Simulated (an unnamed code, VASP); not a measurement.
Two plane-wave programs on NaW

File INCAR:

```
SYSTEM = NaW
PREC = Accurate
ENCUT = 600
EDIFF = 1E-6
ISMEAR = 0
SIGMA = 0.1
LREAL = .False.
LASPH = .True.
NELM = 100
ALGO = Normal
ISIF = 3
LWAVE = .False.
LCHARG = .False.
GGA = PE
IBRION = 2
NSW = 90
EDIFFG = -0.04
```

The input KPOINTS:

```
regular mesh
0
Gamma
  4 4 4
  0 0 0
```

Contents of POSCAR:

```
NaW
1.0
    4.1863777100      0.0000000000      0.0000000000
    0.0000000000      4.1863777100      0.0000000000
    0.0000000000      0.0000000000      4.3980454400
Na W
1 1
Direct
    0.5000000000      0.5000000000      0.1495822000
    0.5000000000      0.5000000000      0.5455780200
```

Input for the unnamed code:

```yaml
crystal:
  lattice:
    - [4.18637771, 0.0, 0.0]
    - [0.0, 4.18637771, 0.0]
    - [0.0, 0.0, 4.39804544]
  atoms:
    - { symbol: Na, position: [0.5, 0.5, 0.1495822] }
    - { symbol: W, position: [0.5, 0.5, 0.54557802] }
basis:
  ecutwfc: 420
kpoints:
  mp_grid: { grid: [4, 4, 4] }
hamiltonian:
  xc: pbe
scf:
  occupations: { method: gaussian, width: 0.1 }
  lower_state_search: "off"
output:
  forces: true
  stress: true
  eigenvalues: true
relax:
  adjacent_minimum: "off"
  f_tol: 0.04
  max_steps: 70
  cell: { stress_tol: 0.4 }
```

Alike in both runs: task relaxation of cell and atoms; functional PBE; k mesh 4 × 4 × 4; occupations gaussian, width 0.1 eV; no spin polarisation.

|  | VASP | unnamed code |
| --- | --- | --- |
| version | VASP 6.6.1 | unnamed code |
| potentials or method | VASP PAW PBE potentials, release 64 (Na_pv, W_sv) | scalar-relativistic, plane waves, PAW |
| plane-wave cutoff (eV) | 600 | 420 |
| valence electrons in the cell | 21 | 23 |

|  | VASP | unnamed code | unnamed code less VASP |
| --- | --- | --- | --- |
| gap on the k mesh at the Fermi level, each at its own relaxed structure (eV) | none | none | - |
| relaxed volume (Å³/atom) | 21.39 | 21.37 | -0.023 |
| relaxed length of the cell vector where the two differ most in proportion (Å) | 2.674 | 2.672 | -0.0014 |

A gap of «none» marks a metal or a gap that the smearing closes. VASP's potentials hold 21 valence electrons a cell and the unnamed code's 23, so a difference there can come from the potentials and not from the codes.

The k mesh is coarse, so the values compare programs but aren't converged. Neither program's run includes spin-orbit coupling. Noted on VASP's run: the volume moved by over 15 %.

How long it took:

- unnamed code: 29 s of wall time on 1 thread of an Arm Neoverse V2, started by `dft run input.yaml --threads 1 --pin off --max-ram 2560MiB --backend cpu --events-out ev --progress --plain --runs-dir out`.

Each time is that of a single run on a shared host, so it is rough. The unnamed code's time covers its whole relaxation, of 16 steps. The unnamed code was a development build. These times show the scale of the cost.
